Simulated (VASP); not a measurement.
Set up this calculation in VASP 6.6.1, as the native input.

```yaml
Task: relaxation of cell and atoms
Functional: PBEsol
Potentials_or_basis: VASP PAW PBE potentials, release 64 (Cr_pv, S, Se)
Cutoff: 600 eV
k_mesh: 12 × 12 × 1
Occupations: fermi-dirac, width 0.02 eV
Spin: no spin polarisation
Dipole_correction: yes
Further_INCAR_settings: ALGO = Normal; EDIFF = 1e-06; IBRION = 2; EDIFFG = -0.005; NSW = 80; ISIF = 3
```

The structure of CrSeS lies in POSCAR:

```
CrSeS
1.0
    3.1405760111      0.0000000000      0.0000000000
   -1.5702880055      2.7198186081      0.0000000000
    0.0000000000      0.0000000000     29.8097977360
Cr S Se
1 1 1
Direct
    0.0000000000      0.0000000000      0.3047403499
    0.3333333333      0.6666666667      0.3517217541
    0.6666666667      0.3333333333      0.2492803716
```

One way to write it, as run:

INCAR

```
PREC = Accurate
ENCUT = 600
EDIFF = 1E-6
ISMEAR = -1
SIGMA = 0.02
LREAL = False
LASPH = True
NELM = 80
ALGO = Normal
ISIF = 3
LWAVE = False
LCHARG = False
LDIPOL = True
IDIPOL = 3
DIPOL = 0.5 0.5 0.302
GGA = PS
IBRION = 2
NSW = 80
EDIFFG = -0.005
```

KPOINTS

```
Automatic mesh
0
Gamma
  12 12 1
```

Potentials or basis: VASP PAW PBE potentials, release 64 (Cr_pv, S, Se).

Command:

```bash
$ cat potpaw_PBE.64/Cr_pv/POTCAR potpaw_PBE.64/S/POTCAR potpaw_PBE.64/Se/POTCAR > POTCAR
$ mpirun -np 1 vasp_std > vasp.out
```

It gave:

```yaml
Relaxed_cell: a = 3.069 Å, b = 3.069 Å, c = 29.703 Å, α = 90.00°, β = 90.00°, γ = 120.00°
Space_group_after_relaxing_to_0.1_Å: P3m1 (No. 156)
Energy_gained_by_relaxing: 12.4 meV/atom
Ionic_steps: 34
Largest_force_after_relaxing: 0.005 eV/Å
Band_gap_on_the_k_mesh: zero (bands 12 and 13 overlap by 0.01 eV)
```

Caveat: the relaxation moved the vacuum too, so the length across it says nothing of the material; the PAW data sets were made with another functional, which shifts forces and pressure a little; the run has no spin polarisation.

Wall time 20 min on 1 thread of Intel(R) Xeon(R) 6975P-C (Granite Rapids), on a shared host, peak memory 0.56 GiB.
